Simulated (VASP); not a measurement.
# SnO (P4/nmm) in VASP: single point with LDA

Aim: the single point of SnO with LDA.

Program: VASP 6.6.1. These are calculated values, not measurements. Logs are shortened: lines on timing, memory, paths and dates and some standing lists are left out, and cuts for length are marked.

### 1 The cell of the first run

It takes space group P4/nmm (No. 129, tetragonal). Conventional cell: a = 3.799 Å, b = 3.799 Å, c = 4.841 Å, α = 90.00°, β = 90.00°, γ = 90.00°. Sn (site symmetry 4mm) has 4 O at 2.22 Å within 2.9 Å. O (site symmetry -4m2) has 4 Sn at 2.22 Å and 4 O at 2.69 Å within 2.9 Å.

### 2 Single point, LDA

INCAR reads:

```
SYSTEM = SnO
  PREC = Accurate
  ENCUT = 600
  EDIFF = 1E-6
  ISMEAR = 0
  SIGMA = 0.01
  LREAL = .False.
  LASPH = .True.
  NELM = 120
  ALGO = Normal
  ISIF = 2
  LWAVE = .False.
  LCHARG = .False.
  NBANDS = 28
  GGA_COMPAT = .False.
```

KPOINTS reads:

```
Automatic mesh
0
Gamma
  3 3 2
  0 0 0
```

POSCAR reads:

```
SnO
1.0
    3.7986000000      0.0000000000      0.0000000000
    0.0000000000      3.7986000000      0.0000000000
    0.0000000000      0.0000000000      4.8408000000
Sn O
2 2
Direct
    0.5000000000      0.0000000000      0.2369000000
    0.0000000000      0.5000000000      0.7631000000
    0.0000000000      0.0000000000      0.0000000000
    0.5000000000      0.5000000000      0.0000000000
```

Potentials or basis: VASP PAW LDA potentials, release 64 (Sn_d, O).

Command:

```bash
> cat potpaw_LDA.64/Sn_d/POTCAR potpaw_LDA.64/O/POTCAR > POTCAR
> mpirun -np 1 vasp_std > vasp.out
```

OUTCAR:

```text
SYSTEM = SnO
   PREC = Accurate
   ENCUT = 600
   EDIFF = 1E-6
   ISMEAR = 0
   LREAL = .False.
   LASPH = .True.
   NELM = 120
   ISIF = 2

 ion  position               nearest neighbor table
   1  0.500  0.000  0.237-   3 2.22   4 2.22   4 2.22   3 2.22   2 3.53   2 3.53   2 3.53   2 3.53
                             2 3.70   2 3.70   2 3.70   2 3.70
   2  0.000  0.500  0.763-   3 2.22   4 2.22   3 2.22   4 2.22   1 3.53   1 3.53   1 3.53   1 3.53
                             1 3.70   1 3.70   1 3.70   1 3.70
   3  0.000  0.000  0.000-   1 2.22   2 2.22   2 2.22   1 2.22
   4  0.500  0.500  0.000-   1 2.22   2 2.22   1 2.22   2 2.22

  LATTYP: Found a simple tetragonal cell.
 ALAT       =     3.7986000000
 C/A-ratio  =     1.2743642395

  Lattice vectors:

 A1 = (   3.7986000000,   0.0000000000,   0.0000000000)
 A2 = (   0.0000000000,   3.7986000000,   0.0000000000)
 A3 = (   0.0000000000,   0.0000000000,   4.8408000000)

Analysis of symmetry for initial positions (statically):
=====================================================================
 Subroutine PRICEL returns:
 Original cell was already a primitive cell.

 Routine SETGRP: Setting up the symmetry group for a
 simple tetragonal supercell.

 Subroutine GETGRP returns: Found 16 space group operations
 (whereof  8 operations were pure point group operations)
 out of a pool of 16 trial point group operations.

The static configuration has the point symmetry D_2d.
 The point group associated with its full space group is D_4h.

Analysis of symmetry for dynamics (positions and initial velocities):
=====================================================================
 Subroutine PRICEL returns:
 Original cell was already a primitive cell.

 Routine SETGRP: Setting up the symmetry group for a
 simple tetragonal supercell.

 Subroutine GETGRP returns: Found 16 space group operations
 (whereof  8 operations were pure point group operations)
 out of a pool of 16 trial point group operations.

The dynamic configuration has the point symmetry D_2d.
 The point group associated with its full space group is D_4h.

 Subroutine INISYM returns: Found 16 space group operations
 (whereof  8 operations are pure point group operations),
 and found     1 'primitive' translations

----------------------------------------------------------------------------------------

                                     Primitive cell

  volume of cell :      69.8497

  direct lattice vectors                    reciprocal lattice vectors
[... 72 lines left out ...]
   EDIFF  = 0.1E-05   stopping-criterion for ELM
   LREAL  =      F    real-space projection
   EDIFFG = 0.1E-04   stopping-criterion for IOM
   NSW    =      0    number of steps for IOM
   IBRION =     -1    ionic relax: 0-MD 1-quasi-New 2-CG
   NFREE  =      0    steps in history (QN), initial steepest desc. (CG)
   ISIF   =      2    stress and relaxation
   ISYM   =      2    0-nonsym 1-usesym 2-fastsym
   POTIM  = 0.5000    time-step for ionic-motion
   TEBEG  =    0.0;   TEEND  =   0.0 temperature during run
   PSTRESS=    0.0 pullay stress
   NELECT =      40.0000    total number of electrons
   NUPDOWN=      -1.0000    fix difference up-down
   EMIN   =  10.00;   EMAX   =-10.00  energy-range for DOS
   EFERMI =   0.00;   METHOD = LEGACY
   ISMEAR =     0;   SIGMA  =   0.01  broadening in eV -4-tet -1-fermi 0-gaus
   EFERMI_NEDOS =   21; number of points for ismear=-14 and -15
   IALGO  =     38    algorithm
   IMIX   =      4    mixing-type and parameters
     AMIX     =   0.40;   BMIX     =  1.00
     AMIX_MAG =   1.60;   BMIX_MAG =  1.00
  volume/ion in A,a.u.               =      17.46       117.84
  Fermi-wavevector in a.u.,A,eV,Ry     =   1.359482  2.569048 25.146163  1.848191
  Thomas-Fermi vector in A             =   2.486226
   LORBIT       =      0    0 simple, 1 ext, 2 COOP (PROOUT), +10 PAW based schemes
   GGA     = CA    functional components
   LHFCALC =     F    Hartree Fock is set to
   AEXX    =    0.0000 exact exchange contribution
   IVDW    =     0    specifies the selected vdW correction
   LEPSILON=     F    determine dielectric tensor
   LRPA    =     F    only Hartree local field effects (RPA)
 non-spin polarized calculation
 Gauss-broadening in eV      SIGMA  =   0.01
  energy-cutoff  :      600.00
  volume of cell :       69.85
 maximum number of plane-waves:      2354
 NGX is ok and might be reduce to    30

 number of electron      40.0000023 magnetization

 Free energy of the ion-electron system (eV)
  ---------------------------------------------------
  ext. energy  EPLUGINS =         0.00000000
  ---------------------------------------------------
  free energy    TOTEN  =       -25.72319884 eV

  energy without entropy =      -25.72319884  energy(sigma->0) =      -25.72319884

 E-fermi :   6.9007     XC(G=0): -10.6774

 val. band max:        6.8524551690   @ k =   0.0000   0.0000   0.0000
 cond. band min:       7.9719924240   @ k =   0.3333   0.3333   0.0000
 fundamental gap:      1.1195372550
 Fermi energy:         6.9007467630

 k-point     1 :       0.0000    0.0000    0.0000
  band No.  band energies     occupation
      1     -14.9997      2.00000
      2     -14.5559      2.00000
      3     -14.5559      2.00000
      4     -14.5537      2.00000
      5     -14.5012      2.00000
      6     -14.4957      2.00000
[... 175 lines left out ...]
     27      16.6278      0.00000
     28      16.9712      0.00000

------------------------ aborting loop because EDIFF is reached ----------------------------------------

  FORCE on cell =-STRESS in cart. coord.  units (eV):
  Direction    XX          YY          ZZ          XY          YZ          ZX
  --------------------------------------------------------------------------------------
  -------------------------------------------------------------------------------------
  Total       -0.8389139     -0.8389139     -1.0986184      0.0000000      0.0000000      0.0000000
  in kB      -19.2425978    -19.2425978    -25.1995723      0.0000000      0.0000000      0.0000000
  external PRESSURE =     -21.2282560 kB  Pullay stress =       0.0000000 kB

 VOLUME and BASIS-vectors are now :
 -----------------------------------------------------------------------------
  energy-cutoff  :      600.00
  volume of cell :       69.85
      direct lattice vectors                 reciprocal lattice vectors
     3.798600000  0.000000000  0.000000000     0.263254883  0.000000000  0.000000000
     0.000000000  3.798600000  0.000000000     0.000000000  0.263254883  0.000000000
     0.000000000  0.000000000  4.840800000     0.000000000  0.000000000  0.206577425

 POSITION                                       TOTAL-FORCE (eV/Angst)
 -----------------------------------------------------------------------------------
      1.89930      0.00000      1.14679         0.000000      0.000000      0.038626
      0.00000      1.89930      3.69401         0.000000      0.000000     -0.038626
      0.00000      0.00000      0.00000         0.000000      0.000000      0.000000
      1.89930      1.89930      0.00000         0.000000     -0.000000      0.000000
 -----------------------------------------------------------------------------------
    total drift:                                0.000000      0.000000      0.000000

  FREE ENERGIE OF THE ION-ELECTRON SYSTEM (eV)
  ---------------------------------------------------
  free  energy   TOTEN  =       -25.7231988398 eV

  energy  without entropy=      -25.7231988398  energy(sigma->0) =      -25.72319884
```

Wall time 18 s (1 thread of Intel Xeon 8481C, shared host); peak memory 0.16 GiB.

What came out:

* Free energy: -25.7232 eV
* Pressure: -2.1 GPa
* Largest force: 0.039 eV/Å
* Band gap on the k mesh: 1.12 eV (least direct gap 2.08 eV)

Forces in eV/Å, atoms in the order of the input:
```
Sn   0.000  0.000  0.039
Sn   0.000  0.000 -0.039
O    0.000  0.000  0.000
O    0.000  0.000  0.000
```

Levels at points of the mesh, in eV from the valence-band top:
| k point | band 16 | band 17 | band 18 | band 19 | band 20 | band 21 | band 22 | band 23 | band 24 | band 25 |
| --- | --- | --- | --- | --- | --- | --- | --- | --- | --- | --- |
| (0.00, 0.00, 0.00) | -6.35 | -3.49 | -3.20 | -3.20 | 0.00 | 2.08 | 4.22 | 4.75 | 4.75 | 5.63 |
| (0.00, 0.00, 0.50) | -3.56 | -3.22 | -3.22 | -3.09 | -2.17 | 1.53 | 2.97 | 2.97 | 3.70 | 7.86 |

Caveat: the k points lie up to 0.65 Å⁻¹ apart; spin-orbit coupling is left out, which moves the levels of the heavy elements.
